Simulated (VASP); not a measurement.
# RaF2NH3 in VASP: single point with PBE

Aim: the single point of RaF2NH3 with PBE.

Program: VASP 6.6.1. These are calculated values, not measurements. Logs are shortened: lines on timing, memory, paths and dates and some standing lists are left out, and cuts for length are marked.

### 1 The cell of the first run

The cell holds a molecule in a box, 7 atoms: a = 12.400 Å, b = 12.550 Å, c = 10.430 Å, α = 90.00°, β = 90.00°, γ = 90.00°.

### 2 Single point, PBE

INCAR reads:

```
ALGO     = Normal         # electronic algorithm
EDIFF    = 1E-6           # SCF threshold, eV
ENCUT    = 520            # plane-wave cutoff, eV
GGA      = PE             # functional
GGA_COMPAT= False        
ISIF     = 2              # what is computed and relaxed
ISMEAR   = 0              # smearing method
LASPH    = True           # aspherical terms in the spheres
LCHARG   = False          # write CHGCAR
LREAL    = False          # projectors in reciprocal space
LWAVE    = False          # write WAVECAR
NBANDS   = 25             # bands
NELM     = 120            # most SCF steps
NELMDL   = -8           
PREC     = Accurate       # precision mode
SIGMA    = 0.01           # smearing width, eV
```

KPOINTS reads:

```
k-points
0
Gamma
  1 1 1
```

POSCAR reads:

```
RaH3NF2
1.0
   12.4000000000      0.0000000000      0.0000000000
    0.0000000000     12.5500000000      0.0000000000
    0.0000000000      0.0000000000     10.4300000000
Ra F N H
1 2 1 3
Direct
    0.5292121000      0.6098685300      0.5683806300
    0.6370088700      0.5043115500      0.4369693200
    0.3815629000      0.6413737100      0.4314477500
    0.4123121000      0.4233330700      0.4960901200
    0.3629032300      0.3585657400      0.5084698000
    0.3710000000      0.4803601600      0.4429501400
    0.4765991900      0.4000613500      0.4396145700
```

Potentials or basis: VASP PAW PBE potentials, release 64 (Ra_sv, F, N, H).

Command:

```bash
$ cat potpaw_PBE.64/Ra_sv/POTCAR potpaw_PBE.64/F/POTCAR potpaw_PBE.64/N/POTCAR potpaw_PBE.64/H/POTCAR > POTCAR
$ mpirun -np 1 vasp_gam > vasp.out
```

OUTCAR:

```text
EDIFF = 1E-6
   ENCUT = 520
   GGA = PE
   ISIF = 2
   ISMEAR = 0
   LASPH = True
   LREAL = False
   NELM = 120
   NELMDL = -8
   PREC = Accurate

 ion  position               nearest neighbor table
   1  0.529  0.610  0.568-   2 2.33   3 2.36
   2  0.637  0.504  0.437-   1 2.33
   3  0.382  0.641  0.431-   1 2.36
   4  0.412  0.423  0.496-   5 1.03   7 1.03   6 1.04
   5  0.363  0.359  0.508-   4 1.03
   6  0.371  0.480  0.443-   4 1.04
   7  0.477  0.400  0.440-   4 1.03

  LATTYP: Found a simple orthorhombic cell.
 ALAT       =    10.4300000000
 B/A-ratio  =     1.1888782359
 C/A-ratio  =     1.2032598274

  Lattice vectors:

 A1 = (   0.0000000000,   0.0000000000,  10.4300000000)
 A2 = (  12.4000000000,   0.0000000000,   0.0000000000)
 A3 = (   0.0000000000,  12.5500000000,   0.0000000000)

Analysis of symmetry for initial positions (statically):
=====================================================================
 Subroutine PRICEL returns:
 Original cell was already a primitive cell.

 Routine SETGRP: Setting up the symmetry group for a
 simple orthorhombic supercell.

 Subroutine GETGRP returns: Found  1 space group operations
 (whereof  1 operations were pure point group operations)
 out of a pool of  8 trial point group operations.

The static configuration has the point symmetry C_1 .

Analysis of symmetry for dynamics (positions and initial velocities):
=====================================================================
 Subroutine PRICEL returns:
 Original cell was already a primitive cell.

 Routine SETGRP: Setting up the symmetry group for a
 simple orthorhombic supercell.

 Subroutine GETGRP returns: Found  1 space group operations
 (whereof  1 operations were pure point group operations)
 out of a pool of  8 trial point group operations.

The dynamic configuration has the point symmetry C_1 .

 Subroutine INISYM returns: Found  1 space group operations
 (whereof  1 operations are pure point group operations),
 and found     1 'primitive' translations

----------------------------------------------------------------------------------------

                                     Primitive cell

  volume of cell :    1623.1166

[... 73 lines left out ...]
   NELM   =    120;   NELMIN=  2; NELMDL= -8     # of ELM steps
   EDIFF  = 0.1E-05   stopping-criterion for ELM
   LREAL  =      F    real-space projection
   EDIFFG = 0.1E-04   stopping-criterion for IOM
   NSW    =      0    number of steps for IOM
   IBRION =     -1    ionic relax: 0-MD 1-quasi-New 2-CG
   NFREE  =      0    steps in history (QN), initial steepest desc. (CG)
   ISIF   =      2    stress and relaxation
   ISYM   =      2    0-nonsym 1-usesym 2-fastsym
   POTIM  = 0.5000    time-step for ionic-motion
   TEBEG  =    0.0;   TEEND  =   0.0 temperature during run
   PSTRESS=    0.0 pullay stress
   NELECT =      32.0000    total number of electrons
   NUPDOWN=      -1.0000    fix difference up-down
   EMIN   =  10.00;   EMAX   =-10.00  energy-range for DOS
   EFERMI =   0.00;   METHOD = LEGACY
   ISMEAR =     0;   SIGMA  =   0.01  broadening in eV -4-tet -1-fermi 0-gaus
   EFERMI_NEDOS =   21; number of points for ismear=-14 and -15
   IALGO  =     38    algorithm
   IMIX   =      4    mixing-type and parameters
     AMIX     =   0.40;   BMIX     =  1.00
     AMIX_MAG =   1.60;   BMIX_MAG =  1.00
  volume/ion in A,a.u.               =     231.87      1564.76
  Fermi-wavevector in a.u.,A,eV,Ry     =   0.442257  0.835745  2.661183  0.195591
  Thomas-Fermi vector in A             =   1.418049
   LORBIT       =      0    0 simple, 1 ext, 2 COOP (PROOUT), +10 PAW based schemes
   GGA     = PE    functional components
   LHFCALC =     F    Hartree Fock is set to
   AEXX    =    0.0000 exact exchange contribution
   IVDW    =     0    specifies the selected vdW correction
   LEPSILON=     F    determine dielectric tensor
   LRPA    =     F    only Hartree local field effects (RPA)
 non-spin polarized calculation
 Gauss-broadening in eV      SIGMA  =   0.01
  energy-cutoff  :      520.00
  volume of cell :     1623.12
 maximum number of plane-waves:     21864
 NGX is ok and might be reduce to    96
   NGX = 47   NGY = 47   NGZ = 39

 number of electron      31.9999997 magnetization

 Free energy of the ion-electron system (eV)
  ---------------------------------------------------
  ext. energy  EPLUGINS =         0.00000000
  ---------------------------------------------------
  free energy    TOTEN  =       -33.21074882 eV

  energy without entropy =      -33.21074882  energy(sigma->0) =      -33.21074882

 E-fermi :  -5.9813     XC(G=0):  -1.0017

 val. band max:       -6.0520200145   @ k =   0.0000   0.0000   0.0000
 cond. band min:      -1.3645566038   @ k =   0.0000   0.0000   0.0000
 fundamental gap:      4.6874634107
 Fermi energy:        -5.9812784313

 k-point     1 :       0.0000    0.0000    0.0000
  band No.  band energies     occupation
      1     -32.8922      2.00000
      2     -25.0113      2.00000
      3     -24.8787      2.00000
      4     -20.8934      2.00000
      5     -14.8199      2.00000
      6     -14.6223      2.00000
[... 17 lines left out ...]
     24       0.9435      0.00000
     25       1.1077      0.00000

------------------------ aborting loop because EDIFF is reached ----------------------------------------

  FORCE on cell =-STRESS in cart. coord.  units (eV):
  Direction    XX          YY          ZZ          XY          YZ          ZX
  --------------------------------------------------------------------------------------
  -------------------------------------------------------------------------------------
  Total       -0.5639814     -0.4149708     -0.7224014      0.1086695      0.0218633      0.0169160
  in kB       -0.5567057     -0.4096174     -0.7130819      0.1072676      0.0215812      0.0166978
  external PRESSURE =      -0.5598017 kB  Pullay stress =       0.0000000 kB

 VOLUME and BASIS-vectors are now :
 -----------------------------------------------------------------------------
  energy-cutoff  :      520.00
  volume of cell :     1623.12
      direct lattice vectors                 reciprocal lattice vectors
    12.400000000  0.000000000  0.000000000     0.080645161  0.000000000  0.000000000
     0.000000000 12.550000000  0.000000000     0.000000000  0.079681275  0.000000000
     0.000000000  0.000000000 10.430000000     0.000000000  0.000000000  0.095877277

 POSITION                                       TOTAL-FORCE (eV/Angst)
 -----------------------------------------------------------------------------------
      6.56223      7.65385      5.92821        -0.056315     -0.086178     -0.145636
      7.89891      6.32911      4.55759         0.001162      0.083999      0.075647
      4.73138      8.04924      4.50000         0.101764      0.093175      0.088010
      5.11267      5.31283      5.17422        -0.043845     -0.062604     -0.415297
      4.50000      4.50000      5.30334         0.163886      0.239155      0.025621
      4.60040      6.02852      4.61997         0.058663     -0.284936      0.176049
      5.90983      5.02077      4.58518        -0.225313      0.017388      0.195606
 -----------------------------------------------------------------------------------
    total drift:                               -0.000046      0.000315      0.000369

  FREE ENERGIE OF THE ION-ELECTRON SYSTEM (eV)
  ---------------------------------------------------
  free  energy   TOTEN  =       -33.2107488185 eV

  energy  without entropy=      -33.2107488185  energy(sigma->0) =      -33.21074882
```

Wall time 5.7 min (1 thread of Intel Xeon 8259CL, shared host); peak memory 1.3 GiB.

Results:

- Free energy: -33.2107 eV
- Largest force: 0.422 eV/Å
- Gap between the frontier levels: 4.69 eV

Forces on the atoms (eV/Å):
```
Ra  -0.056 -0.086 -0.146
F    0.001  0.084  0.076
F    0.102  0.093  0.088
N   -0.044 -0.063 -0.415
H    0.164  0.239  0.026
H    0.059 -0.285  0.176
H   -0.225  0.017  0.196
```

Levels at points of the mesh, in eV from the valence-band top:
```tsv
k point	band 12	band 13	band 14	band 15	band 16	band 17	band 18	band 19	band 20	band 21
(0.00, 0.00, 0.00)	-0.38	-0.31	-0.25	-0.09	0.00	4.69	5.91	6.09	6.33	6.39
```

Caveat: spin-orbit coupling is left out, which moves the levels of the heavy elements.
